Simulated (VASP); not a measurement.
# CaO in VASP: further runs

The runs below take CaO through single point, with PBE.

Program: VASP 6.6.1. These are calculated values, not measurements. Logs are shortened: lines on timing, memory, paths and dates and some standing lists are left out, and cuts for length are marked.

**1. The cell of the first run**

The typed cell holds 4 atoms: a = 3.416 Å, b = 3.415 Å, c = 5.920 Å, α = 73.28°, β = 73.25°, γ = 60.02°.

**2. Single point, PBE**

INCAR reads:

```
SYSTEM = CaO
  ALGO = Normal
  EDIFF = 1E-7
  ENCUT = 520
  GGA = PE
  ISIF = 2
  ISMEAR = 0
  LASPH = .True.
  LCHARG = .False.
  LREAL = .False.
  LWAVE = .False.
  NBANDS = 24
  NELM = 60
  PREC = Accurate
  SIGMA = 0.1
```

KPOINTS reads:

```
k-points
0
Gamma
  6 6 6
  0 0 0
```

POSCAR reads:

```
CaO
1.0
   -0.0004141458      2.4147137473      2.4159567326
    2.4154556975      2.4138528554      0.0004457860
   -2.4197972038      4.8315168429     -2.4176805502
Ca O
2 2
Direct
    0.0003943637     -0.0000970487      0.0002059253
    0.5000900811      0.4999153339      0.5001726117
    0.7498098562      0.7502137761      0.7498152187
    0.2497056989      0.2499679388      0.2498062443
```

Potentials or basis: VASP PAW PBE potentials, release 64 (Ca_sv, O).

On the command line:

```sh
$ cat potpaw_PBE.64/Ca_sv/POTCAR potpaw_PBE.64/O/POTCAR > POTCAR
$ mpirun -np 1 vasp_std > vasp.out
```

OUTCAR:

```text
SYSTEM = CaO
   EDIFF = 1E-7
   ENCUT = 520
   GGA = PE
   ISIF = 2
   ISMEAR = 0
   LASPH = .True.
   LREAL = .False.
   NELM = 60
   PREC = Accurate

 ion  position               nearest neighbor table
   1  0.000  1.000  0.000-   4 2.41   4 2.42   3 2.42   4 2.42   3 2.42   3 2.42
   2  0.500  0.500  0.500-   3 2.41   3 2.42   3 2.42   4 2.42   4 2.42   4 2.42
   3  0.750  0.750  0.750-   2 2.41   2 2.42   1 2.42   2 2.42   1 2.42   1 2.42
   4  0.250  0.250  0.250-   1 2.41   1 2.42   2 2.42   1 2.42   2 2.42   2 2.42

  Warning from LATTYP: Got some problem with cell dimensions!
  Tried to take original basis but could not verify dimensions!
  LATTYP: Found a triclinic cell.
 ALAT       =     3.4157999922
 B/A-ratio  =     1.0001470358
 C/A-ratio  =     1.7330669856
 COS(alpha) =     0.0005014211
 COS(beta)  =     0.2881535567
 COS(gamma) =     0.5003553469

  Lattice vectors:

 A1 = (   0.0004141458,  -2.4147137473,  -2.4159567326)
 A2 = (   2.4158698433,  -0.0008608919,  -2.4155109466)
 A3 = (   2.4197972038,  -4.8315168429,   2.4176805502)

Analysis of symmetry for initial positions (statically):
=====================================================================
 Subroutine PRICEL returns:
 Original cell was already a primitive cell.

 Routine SETGRP: Setting up the symmetry group for a
 triclinic supercell.

 Subroutine GETGRP returns: Found  1 space group operations
 (whereof  1 operations were pure point group operations)
 out of a pool of  2 trial point group operations.

The static configuration has the point symmetry C_1 .

Analysis of symmetry for dynamics (positions and initial velocities):
=====================================================================
 Subroutine PRICEL returns:
 Original cell was already a primitive cell.

 Routine SETGRP: Setting up the symmetry group for a
 triclinic supercell.

 Subroutine GETGRP returns: Found  1 space group operations
 (whereof  1 operations were pure point group operations)
 out of a pool of  2 trial point group operations.

The dynamic configuration has the point symmetry C_1 .

 Subroutine INISYM returns: Found  1 space group operations
 (whereof  1 operations are pure point group operations),
 and found     1 'primitive' translations

----------------------------------------------------------------------------------------

                                     Primitive cell
[... 94 lines left out ...]
   NELM   =     60;   NELMIN=  2; NELMDL= -5     # of ELM steps
   EDIFF  = 0.1E-06   stopping-criterion for ELM
   LREAL  =      F    real-space projection
   EDIFFG = 0.1E-05   stopping-criterion for IOM
   NSW    =      0    number of steps for IOM
   IBRION =     -1    ionic relax: 0-MD 1-quasi-New 2-CG
   NFREE  =      0    steps in history (QN), initial steepest desc. (CG)
   ISIF   =      2    stress and relaxation
   ISYM   =      2    0-nonsym 1-usesym 2-fastsym
   POTIM  = 0.5000    time-step for ionic-motion
   TEBEG  =    0.0;   TEEND  =   0.0 temperature during run
   PSTRESS=    0.0 pullay stress
   NELECT =      32.0000    total number of electrons
   NUPDOWN=      -1.0000    fix difference up-down
   EMIN   =  10.00;   EMAX   =-10.00  energy-range for DOS
   EFERMI =   0.00;   METHOD = LEGACY
   ISMEAR =     0;   SIGMA  =   0.10  broadening in eV -4-tet -1-fermi 0-gaus
   EFERMI_NEDOS =   21; number of points for ismear=-14 and -15
   IALGO  =     38    algorithm
   IMIX   =      4    mixing-type and parameters
     AMIX     =   0.40;   BMIX     =  1.00
     AMIX_MAG =   1.60;   BMIX_MAG =  1.00
  volume/ion in A,a.u.               =      14.10        95.16
  Fermi-wavevector in a.u.,A,eV,Ry     =   1.355225  2.561004 24.988940  1.836635
  Thomas-Fermi vector in A             =   2.482331
   LORBIT       =      0    0 simple, 1 ext, 2 COOP (PROOUT), +10 PAW based schemes
   GGA     = PE    functional components
   LHFCALC =     F    Hartree Fock is set to
   AEXX    =    0.0000 exact exchange contribution
   IVDW    =     0    specifies the selected vdW correction
   LEPSILON=     F    determine dielectric tensor
   LRPA    =     F    only Hartree local field effects (RPA)
 non-spin polarized calculation
 Gauss-broadening in eV      SIGMA  =   0.10
  energy-cutoff  :      520.00
  volume of cell :       56.41
 maximum number of plane-waves:      1536
 NGX is ok and might be reduce to    28

 number of electron      32.0000003 magnetization

 Free energy of the ion-electron system (eV)
  ---------------------------------------------------
  ext. energy  EPLUGINS =         0.00000000
  ---------------------------------------------------
  free energy    TOTEN  =       -25.61071295 eV

  energy without entropy =      -25.61071295  energy(sigma->0) =      -25.61071295

 E-fermi :   2.7767     XC(G=0): -10.3982

 val. band max:        2.2619966512   @ k =   0.0000   0.0000   0.0000
 cond. band min:       5.8986160187   @ k =   0.5000   0.5000   0.0000
 fundamental gap:      3.6366193675
 Fermi energy:         2.7766780831

 k-point     1 :       0.0000    0.0000    0.0000
  band No.  band energies     occupation
      1     -35.4418      2.00000
      2     -35.3463      2.00000
      3     -17.2626      2.00000
      4     -16.2689      2.00000
      5     -16.2678      2.00000
      6     -16.2172      2.00000
[... 637 lines left out ...]
     23      11.1783      0.00000
     24      11.2886      0.00000

 [... further k-points ...]

------------------------ aborting loop because EDIFF is reached ----------------------------------------

  FORCE on cell =-STRESS in cart. coord.  units (eV):
  Direction    XX          YY          ZZ          XY          YZ          ZX
  --------------------------------------------------------------------------------------
  -------------------------------------------------------------------------------------
  Total        0.1545752      0.1904293      0.1625040      0.0262435      0.0072797     -0.0170520
  in kB        4.3904615      5.4088409      4.6156681      0.7454051      0.2067673     -0.4843355
  external PRESSURE =       4.8049902 kB  Pullay stress =       0.0000000 kB

 VOLUME and BASIS-vectors are now :
 -----------------------------------------------------------------------------
  energy-cutoff  :      520.00
  volume of cell :       56.41
      direct lattice vectors                 reciprocal lattice vectors
    -0.000414146  2.414713747  2.415956733    -0.103497502  0.103508894  0.310441316
     2.415455698  2.413852855  0.000445786     0.310430552  0.103657899 -0.103551354
    -2.419797204  4.831516843 -2.417680550    -0.103366469  0.103454205 -0.103418698

 POSITION                                       TOTAL-FORCE (eV/Angst)
 -----------------------------------------------------------------------------------
      2.41472      2.41557      0.00090         0.004924     -0.010148     -0.001302
     -0.00300      4.83089     -0.00084         0.002828     -0.004711     -0.000133
     -0.00260      7.24423     -0.00097        -0.005228      0.004998      0.000237
     -0.00080      2.41330     -0.00056        -0.002524      0.009862      0.001198
 -----------------------------------------------------------------------------------
    total drift:                                0.000008     -0.000011     -0.000049

  FREE ENERGIE OF THE ION-ELECTRON SYSTEM (eV)
  ---------------------------------------------------
  free  energy   TOTEN  =       -25.6107129542 eV

  energy  without entropy=      -25.6107129542  energy(sigma->0) =      -25.61071295
```

It took 74 s on 1 thread of Intel Xeon 6975P-C (Granite Rapids), shared host; peak memory 0.27 GiB.

Results:

* Free energy: -25.6107 eV
* Pressure: 0.5 GPa
* Largest force: 0.011 eV/Å
* Band gap on the k mesh: 3.64 eV

Forces in eV/Å, atoms in the order of the input:
```
Ca   0.005 -0.010 -0.001
Ca   0.003 -0.005  0.000
O   -0.005  0.005  0.000
O   -0.003  0.010  0.001
```

Levels at points of the mesh, in eV from the valence-band top:
| k point | band 13 | band 14 | band 15 | band 16 | band 17 | band 18 | band 19 | band 20 |
| --- | --- | --- | --- | --- | --- | --- | --- | --- |
| (0.00, 0.00, 0.00) | -1.17 | 0.00 | 0.00 | 0.00 | 4.58 | 6.18 | 6.19 | 6.19 |
| (0.50, 0.00, 0.00) | -1.07 | -1.07 | -0.79 | -0.79 | 5.31 | 5.31 | 7.76 | 7.76 |
| (0.00, 0.50, 0.00) | -1.07 | -1.07 | -0.79 | -0.79 | 5.31 | 5.31 | 7.76 | 7.76 |
| (0.50, 0.50, 0.00) | -1.18 | -1.17 | -0.38 | -0.38 | 3.64 | 6.97 | 7.92 | 8.26 |
| (0.00, 0.00, 0.50) | -0.64 | -0.64 | -0.64 | -0.64 | 6.20 | 6.20 | 6.71 | 6.71 |
| (0.50, 0.00, 0.50) | -1.18 | -1.17 | -0.38 | -0.38 | 3.64 | 6.97 | 7.92 | 8.26 |
| (0.00, 0.50, 0.50) | -1.18 | -1.17 | -0.38 | -0.38 | 3.64 | 6.97 | 7.92 | 8.27 |
| (0.50, 0.50, 0.50) | -1.07 | -1.07 | -0.79 | -0.79 | 5.31 | 5.31 | 7.76 | 7.76 |

**3. Single point, PBE**

INCAR reads:

```
SYSTEM = CaO
ALGO     = Normal         ! electronic algorithm
EDIFF    = 1E-6           ! SCF threshold, eV
ENCUT    = 520            ! plane-wave cutoff, eV
GGA      = PE             ! functional
ISIF     = 2              ! what is computed and relaxed
ISMEAR   = 0              ! smearing method
LASPH    = .True.         ! aspherical terms in the spheres
LCHARG   = .False.        ! write CHGCAR
LREAL    = Auto         
LWAVE    = .False.        ! write WAVECAR
NBANDS   = 78             ! bands
NELM     = 100            ! most SCF steps
PREC     = Accurate       ! precision mode
SIGMA    = 0.1            ! smearing width, eV
```

KPOINTS reads:

```
k-points
0
Gamma
  4 4 4
  0 0 0
```

POSCAR reads:

```
CaO
1.0
    6.8311740651      0.0000000000      0.0000000000
    0.0000000000      6.8311740651      0.0000000000
    0.0000000000      0.0000000000      4.8314847532
Ca O
8 8
Direct
    0.5000000000      0.7500081321      0.7499192519
    0.7499918679      0.0000000000      0.2499192519
    0.0000000000      0.7499918679      0.7500807481
    0.7500081321      0.5000000000      0.2500807481
    0.5000000000      0.2499918679      0.7499192519
    0.2500081321      0.0000000000      0.2499192519
    0.0000000000      0.2500081321      0.7500807481
    0.2499918679      0.5000000000      0.2500807481
    0.0000000000      0.7499849847      0.2500449134
    0.7500150153      0.5000000000      0.7500449134
    0.5000000000      0.7500150153      0.2499550866
    0.7499849847      0.0000000000      0.7499550866
    0.0000000000      0.2500150153      0.2500449134
    0.2499849847      0.5000000000      0.7500449134
    0.5000000000      0.2499849847      0.2499550866
    0.2500150153      0.0000000000      0.7499550866
```

Potentials or basis: VASP PAW PBE potentials, release 64 (Ca_sv, O).

On the command line:

```sh
$ cat potpaw_PBE.64/Ca_sv/POTCAR potpaw_PBE.64/O/POTCAR > POTCAR
$ mpirun -np 1 vasp_std > vasp.out
```

OUTCAR:

```text
SYSTEM = CaO
   EDIFF = 1E-6
   ENCUT = 520
   GGA = PE
   ISIF = 2
   ISMEAR = 0
   LASPH = .True.
   LREAL = Auto
   NELM = 100
   PREC = Accurate

 ion  position               nearest neighbor table
   1  0.500  0.750  0.750-  12 2.42  16 2.42  14 2.42  10 2.42  11 2.42  11 2.42
   2  0.750  0.000  0.250-  11 2.42  15 2.42  13 2.42   9 2.42  12 2.42  12 2.42
   3  0.000  0.750  0.750-  10 2.42  14 2.42  12 2.42  16 2.42   9 2.42   9 2.42
   4  0.750  0.500  0.250-   9 2.42  13 2.42  11 2.42  15 2.42  10 2.42  10 2.42
   5  0.500  0.250  0.750-  12 2.42  16 2.42  14 2.42  10 2.42  15 2.42  15 2.42
   6  0.250  0.000  0.250-  11 2.42  15 2.42  13 2.42   9 2.42  16 2.42  16 2.42
[... 8 lines left out ...]
  15  0.500  0.250  0.250-   2 2.42   6 2.42   4 2.42   8 2.42   5 2.42   5 2.42
  16  0.250  0.000  0.750-   1 2.42   5 2.42   3 2.42   7 2.42   6 2.42   6 2.42

  LATTYP: Found a simple tetragonal cell.
 ALAT       =     6.8311740651
 C/A-ratio  =     0.7072700398

  Lattice vectors:

 A1 = (   6.8311740651,   0.0000000000,   0.0000000000)
 A2 = (   0.0000000000,   6.8311740651,   0.0000000000)
 A3 = (   0.0000000000,   0.0000000000,   4.8314847532)

Analysis of symmetry for initial positions (statically):
=====================================================================
 Subroutine PRICEL returns:
 Original cell was already a primitive cell.

 Routine SETGRP: Setting up the symmetry group for a
 simple tetragonal supercell.

 Subroutine GETGRP returns: Found 16 space group operations
 (whereof  8 operations were pure point group operations)
 out of a pool of 16 trial point group operations.

The static configuration has the point symmetry D_2d.
 The point group associated with its full space group is D_4h.

Analysis of symmetry for dynamics (positions and initial velocities):
=====================================================================
 Subroutine PRICEL returns:
 Original cell was already a primitive cell.

 Routine SETGRP: Setting up the symmetry group for a
[... 153 lines left out ...]
   GGA     = PE    functional components
   LHFCALC =     F    Hartree Fock is set to
   AEXX    =    0.0000 exact exchange contribution
   IVDW    =     0    specifies the selected vdW correction
   LEPSILON=     F    determine dielectric tensor
   LRPA    =     F    only Hartree local field effects (RPA)
 non-spin polarized calculation
 Gauss-broadening in eV      SIGMA  =   0.10
  energy-cutoff  :      520.00
  volume of cell :      225.46
 maximum number of plane-waves:      6102
 NGX is ok and might be reduce to    54

 number of electron     127.9999975 magnetization

 Free energy of the ion-electron system (eV)
  ---------------------------------------------------
  ext. energy  EPLUGINS =         0.00000000
  ---------------------------------------------------
  free energy    TOTEN  =      -102.44633970 eV

  energy without entropy =     -102.44633970  energy(sigma->0) =     -102.44633970

 E-fermi :   2.8334     XC(G=0): -10.4019

 val. band max:        2.2643567476   @ k =   0.0000   0.0000   0.0000
 cond. band min:       5.9036224841   @ k =   0.0000   0.0000   0.0000
 fundamental gap:      3.6392657364
 Fermi energy:         2.8334069158

 k-point     1 :       0.0000    0.0000    0.0000
  band No.  band energies     occupation
      1     -35.4345      2.00000
      2     -35.3394      2.00000
      3     -35.3393      2.00000
      4     -35.3393      2.00000
      5     -35.3393      2.00000
      6     -35.3098      2.00000
[... 1411 lines left out ...]
     75       9.4422      0.00000
     76       9.4422      0.00000
 [bands above 76 left out]

------------------------ aborting loop because EDIFF is reached ----------------------------------------

  FORCE on cell =-STRESS in cart. coord.  units (eV):
  Direction    XX          YY          ZZ          XY          YZ          ZX
  --------------------------------------------------------------------------------------
  -------------------------------------------------------------------------------------
  Total        0.7949569      0.7949569      0.7046465      0.0000000      0.0000000      0.0000000
  in kB        5.6491464      5.6491464      5.0073801      0.0000000      0.0000000      0.0000000
  external PRESSURE =       5.4352243 kB  Pullay stress =       0.0000000 kB

 VOLUME and BASIS-vectors are now :
 -----------------------------------------------------------------------------
  energy-cutoff  :      520.00
  volume of cell :      225.46
      direct lattice vectors                 reciprocal lattice vectors
     6.831174065  0.000000000  0.000000000     0.146387721  0.000000000  0.000000000
     0.000000000  6.831174065  0.000000000     0.000000000  0.146387721  0.000000000
     0.000000000  0.000000000  4.831484753     0.000000000  0.000000000  0.206975713

 POSITION                                       TOTAL-FORCE (eV/Angst)
 -----------------------------------------------------------------------------------
      3.41559      5.12344      3.62322         0.000000     -0.000524      0.002637
      5.12332      0.00000      1.20748         0.000524     -0.000000      0.002637
      0.00000      5.12332      3.62400         0.000000      0.000524     -0.002637
      5.12344      3.41559      1.20826        -0.000524     -0.000000     -0.002637
      3.41559      1.70774      3.62322         0.000000      0.000524      0.002637
      1.70785      0.00000      1.20748        -0.000524     -0.000000      0.002637
[... 8 lines left out ...]
      3.41559      1.70769      1.20765         0.000000      0.000813     -0.000145
      1.70790      0.00000      3.62340        -0.000813     -0.000000     -0.000145
 -----------------------------------------------------------------------------------
    total drift:                                0.000000     -0.000000      0.000000

  FREE ENERGIE OF THE ION-ELECTRON SYSTEM (eV)
  ---------------------------------------------------
  free  energy   TOTEN  =      -102.4463397044 eV

  energy  without entropy=     -102.4463397044  energy(sigma->0) =     -102.44633970
```

OSZICAR:

```text
N       E                     dE             d eps       ncg     rms          rms(c)
DAV:   1     0.154603622791E+04    0.15460E+04   -0.65549E+04  2816   0.169E+03
DAV:   2     0.309618807046E+02   -0.15151E+04   -0.14699E+04  3320   0.513E+02
DAV:   3    -0.109566104145E+03   -0.14053E+03   -0.13980E+03  3708   0.147E+02
DAV:   4    -0.115682407324E+03   -0.61163E+01   -0.60991E+01  4016   0.305E+01
DAV:   5    -0.116126474340E+03   -0.44407E+00   -0.44387E+00  4482   0.578E+00    0.243E+01
DAV:   6    -0.102298799975E+03    0.13828E+02   -0.89194E+01  3674   0.339E+01    0.102E+01
DAV:   7    -0.102432993025E+03   -0.13419E+00   -0.10022E+01  3394   0.111E+01    0.517E+00
DAV:   8    -0.102463253528E+03   -0.30261E-01   -0.11332E+00  3528   0.425E+00    0.150E+00
DAV:   9    -0.102440770370E+03    0.22483E-01   -0.45434E-01  3722   0.210E+00    0.450E-01
DAV:  10    -0.102445856602E+03   -0.50862E-02   -0.55117E-02  3696   0.750E-01    0.176E-01
DAV:  11    -0.102446806264E+03   -0.94966E-03   -0.15480E-02  3664   0.365E-01    0.173E-01
DAV:  12    -0.102446317710E+03    0.48855E-03   -0.38328E-03  3632   0.215E-01    0.147E-02
DAV:  13    -0.102446341496E+03   -0.23787E-04   -0.22415E-04  4504   0.449E-02    0.116E-02
DAV:  14    -0.102446340205E+03    0.12915E-05   -0.30124E-05  2808   0.166E-02    0.490E-03
DAV:  15    -0.102446339704E+03    0.50053E-06   -0.29922E-06  2560   0.569E-03
   1 F= -.10244634E+03 E0= -.10244634E+03  d E =-.224731E-16
```

It took 7.2 min on 1 thread of Intel Xeon 6975P-C (Granite Rapids), shared host; peak memory 0.41 GiB.

What came out:

| Item | Value |
| --- | --- |
| Free energy | -102.4463 eV |
| Pressure | 0.5 GPa |
| Band gap on the k mesh | 3.64 eV |

Forces in eV/Å, atoms in the order of the input:
```
Ca   0.000 -0.001  0.003
Ca   0.001  0.000  0.003
Ca   0.000  0.001 -0.003
Ca  -0.001  0.000 -0.003
Ca   0.000  0.001  0.003
Ca  -0.001  0.000  0.003
Ca   0.000 -0.001 -0.003
Ca   0.001  0.000 -0.003
O    0.000  0.001  0.000
O   -0.001  0.000  0.000
O    0.000 -0.001  0.000
O    0.001  0.000  0.000
O    0.000 -0.001  0.000
O    0.001  0.000  0.000
O    0.000  0.001  0.000
O   -0.001  0.000  0.000
```

A k mesh can miss the band edges.
